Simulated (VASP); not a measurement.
Runs of VASP 6.6.1 on Na3SeI. The structure is that of space group Pm-3m (No. 221), or close to it. The cells are those of the table. 

```csv
cell,k mesh,smearing,gap on the mesh (eV),pressure (GPa)
"a = 5.308 Å, 5 atoms",6 × 6 × 6,gaussian 0.02 eV,2.25,0.3
"a = 5.944 Å, 5 atoms",4 × 4 × 4,gaussian 0.05 eV,1.78,-3.3
"a = 5.308 Å, 5 atoms",4 × 4 × 4,gaussian 0.05 eV,2.25,0.3
"a = 6.000 Å, 5 atoms",4 × 4 × 4,gaussian 0.05 eV,(a),-3.3
```

Alike in all rows: task single point; level LDA; potentials or basis VASP PAW LDA potentials, release 64 (I, Se, Na_pv); no spin polarisation; cutoff (eV) 500.

**Question.** Fill in the values left out.

**Answer.** (a) 1.75.

Caveats: spin-orbit coupling is left out, which moves the levels of the heavy elements; the cell stands under tension (at least some runs).

A k mesh can miss the band edges, and the runs leave out spin-orbit coupling on I, Se.

Cost: 4 timed runs behind this (LDA single point; inputs of 5 atoms) took 30 to 48 s of wall time each, on one MPI rank of Intel Xeon 8481C. Launch command: `mpirun -np 1 vasp_std > vasp.out`. The hosts were shared with other jobs.
